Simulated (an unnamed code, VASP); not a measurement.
**One calculation of ZnSe, two programs**

```
Zn Se
1.0
     0.00000    2.83025    2.83025
     2.83025    0.00000    2.83025
     2.83025    2.83025    0.00000
Zn Se
1 1
Direct
  0.25000 0.25000 0.25000
  0.00000 0.00000 0.00000
```

Alike in both runs: task single point; functional PBE; k mesh 8 × 8 × 8; occupations gaussian, width 0.0167 eV; no spin polarisation.

```csv
,VASP,unnamed code
version,VASP 6.6.1,unnamed code
potentials or method,"VASP PAW PBE potentials, release 64 (Zn, Se), cutoff 500 eV",PAW plane waves
valence electrons in the cell,18,28
```

The unnamed code gave:

- gap on the k mesh at the Fermi level (eV): 1.30
- pressure (GPa): 2.4

**Question.** What did VASP give for the same quantities?

**Answer.** gap on the k mesh at the Fermi level (eV): 1.31; pressure (GPa): 2.6.

With one functional, cell and mesh, what is left measures potentials, basis and numerics. VASP's potentials hold 18 valence electrons a cell and the unnamed code's 28, so a difference there can come from the potentials and not from the codes.
